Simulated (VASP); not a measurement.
Wanted: the native input for a VASP 6.6.1 run.

```
Task                   : single point
Functional             : LDA
Potentials or basis    : VASP PAW LDA potentials, release 64 (Zn, S)
Cutoff                 : 500 eV
k mesh                 : 9 × 9 × 4
Occupations            : gaussian, width 0.02 eV
Spin                   : no spin polarisation
Dipole correction      : no
Further INCAR settings : ALGO = Normal; EDIFF = 1e-06; NBANDS = 26
```

The structure of ZnS lies in POSCAR:

```
ZnS
1.0
    3.6821482582      0.0000000000      0.0000000000
   -1.8410741291      3.1888339321      0.0000000000
    0.0000000000      0.0000000000      6.2008813077
Zn S
2 2
Direct
    0.3333333333      0.6666666667      0.0030423910
    0.6666666667      0.3333333333      0.5030423910
    0.3333333333      0.6666666667      0.3719576090
    0.6666666667      0.3333333333      0.8719576090
```

This cell differs from its parent crystal: strained cell.

One way to write it, as run:

INCAR

```
SYSTEM = ZnS
PREC = Accurate
ENCUT = 500
EDIFF = 1E-6
ISMEAR = 0
SIGMA = 0.02
LREAL = .FALSE.
LASPH = .TRUE.
NELM = 120
ALGO = Normal
ISIF = 2
LWAVE = .FALSE.
LCHARG = .FALSE.
NBANDS = 26
GGA_COMPAT = .FALSE.
```

KPOINTS

```
regular mesh
0
G
  9 9 4
  0 0 0
```

Potentials or basis: VASP PAW LDA potentials, release 64 (Zn, S).

The run is started by

```sh
$ cat potpaw_LDA.64/Zn/POTCAR potpaw_LDA.64/S/POTCAR > POTCAR
$ mpirun -np 1 vasp_std > vasp.out
```

It gave:

```
Pressure               : 2.0 GPa
Band gap on the k mesh : 2.22 eV
```

Caveat: the cell differs from its parent crystal (strained cell).

It took 51 s on 1 thread of Intel Xeon 8481C (shared host), peak memory 0.19 GiB.
